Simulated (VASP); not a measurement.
TiO2, 6 atoms in the cell. Symmetry: P4_2/mnm, No. 136, tetragonal system. The conventional cell has a = 4.600 Å, b = 4.600 Å, c = 2.959 Å, α = 90.00°, β = 90.00°, γ = 90.00°. Ti (site symmetry mmm) has 6 O at 1.95 to 1.98 Å within 2.6 Å. Within 2.6 Å of O (site symmetry m2m) lie 3 Ti at 1.95 to 1.98 Å and 1 O at 2.55 Å. 

| Property | Result |
| --- | --- |
| Program | VASP 6.6.1 |
| Task | relaxation of cell and atoms |
| Functional | PBE |
| Potentials or basis | VASP PAW PBE potentials, release 64 (Ti_sv, O) |
| Cutoff | 600 eV |
| k mesh | 6 × 6 × 9 |
| Occupations | fermi-dirac, width 0.05 eV |
| Spin | no spin polarisation |
| Target pressure | 30 GPa |
| Dipole correction | no |
| Further INCAR settings | ALGO = Normal; EDIFF = 1e-06; IBRION = 2; EDIFFG = -0.01; NSW = 60; ISIF = 3 |

Potentials or basis: VASP PAW PBE potentials, release 64 (Ti_sv, O).

The run is started by

```sh
$ cat potpaw_PBE.64/Ti_sv/POTCAR potpaw_PBE.64/O/POTCAR > POTCAR
$ mpirun -np 1 vasp_std > vasp.out
```

Hardware: 1 thread of AMD EPYC 9R45 96-Core Processor (Zen 5), with other jobs on the host.

Estimate the wall time of this run.

It took 7.1 min on 1 thread of AMD EPYC 9R45 96-Core Processor (Zen 5), on a shared host, peak memory 0.23 GiB. Counts: scf iterations 91, k points 50, ion steps 10.
